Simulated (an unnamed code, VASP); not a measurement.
One calculation of Tl, two programs

The input POSCAR:

```
Tl
1.0
   -1.9604100000      1.9410000000      1.9410000000
    1.9604100000     -1.9410000000      1.9410000000
    1.9604100000      1.9410000000     -1.9410000000
Tl
1
Direct
    0.0000000000      0.0000000000      0.0000000000
```

The input INCAR.step1:

```
PREC     = Accurate       # precision mode
ENCUT    = 520            # plane-wave cutoff, eV
ISMEAR   = 0              # smearing method
SIGMA    = 0.15           # smearing width, eV
LREAL    = False          # projectors in reciprocal space
LASPH    = True           # aspherical terms in the spheres
NELM     = 100            # most SCF steps
NBANDS   = 12             # bands
GGA      = PE             # functional
ALGO     = Normal         # electronic algorithm
EDIFF    = 1E-4           # SCF threshold, eV
LWAVE    = True           # write WAVECAR
LCHARG   = False          # write CHGCAR
```

File INCAR.step2:

```
PREC     = Accurate       # precision mode
ENCUT    = 520            # plane-wave cutoff, eV
EDIFF    = 1E-6           # SCF threshold, eV
ISMEAR   = 0              # smearing method
SIGMA    = 0.15           # smearing width, eV
LREAL    = False          # projectors in reciprocal space
LASPH    = True           # aspherical terms in the spheres
NELM     = 100            # most SCF steps
ALGO     = Normal         # electronic algorithm
ISIF     = 2              # what is computed and relaxed
LWAVE    = False          # write WAVECAR
LCHARG   = False          # write CHGCAR
METAGGA  = R2SCAN         # meta-GGA
LMIXTAU  = True         
NBANDS   = 12             # bands
ISTART   = 1
```

Contents of KPOINTS:

```
regular mesh
0
Gamma
  18 18 18
```

Input for the unnamed code:

```yaml
crystal:
  lattice:
    - [-1.96041, 1.941, 1.941]
    - [1.96041, -1.941, 1.941]
    - [1.96041, 1.941, -1.941]
  atoms:
    - { symbol: Tl, position: [0.0, 0.0, 0.0] }
basis:
  ecutwfc: 500
kpoints:
  mp_grid: { grid: [18, 18, 18] }
hamiltonian:
  xc: r2scan
scf:
  occupations: { method: gaussian, width: 0.15 }
output:
  forces: true
  stress: true
  eigenvalues: true
```

Change from the starting cell: strain +0.0100 x Voigt [1, 0, 0, 0, 0, 0], atoms carried along.

Alike in both runs: task single point; functional r2SCAN; k mesh 18 × 18 × 18; occupations gaussian, width 0.15 eV; no spin polarisation.

|  | VASP | unnamed code |
| --- | --- | --- |
| version | VASP 6.6.1 | unnamed code |
| potentials or method | VASP PAW PBE potentials, release 64 (Tl_d) | scalar-relativistic, plane waves, PAW |
| plane-wave cutoff (eV) | 520 | 500 |
| valence electrons in the cell | 13 | 13 |

```csv
,VASP,unnamed code,unnamed code less VASP
gap on the k mesh at the Fermi level (eV),none,none,-
pressure (GPa),0.5,0.5,+0.04
"traceless stress, the component that is largest in VASP (GPa)",-0.08,-0.08,0.000
```

VASP's potentials were made for PBE, not for r2SCAN. A gap of «none» marks a metal or a gap that the smearing closes.

Neither program's run includes spin-orbit coupling.

Cost of the runs:

|  | unnamed code | VASP |
| --- | --- | --- |
| wall time | 22 s | not given |
| run on | 1 thread | 1 core |
| processor | Arm Neoverse V1 | Intel Xeon 6975P-C (Granite Rapids) |
| launch command | `dft run input.yaml --threads 1 --pin off --max-ram 2560MiB --backend cpu --events-out ev --progress --plain --runs-dir out` | `mpirun -np 1 vasp_std > vasp.out` |

Each run was timed once on a shared host, so it is rough. A time includes anything else that the run computed. The unnamed code was a development build.
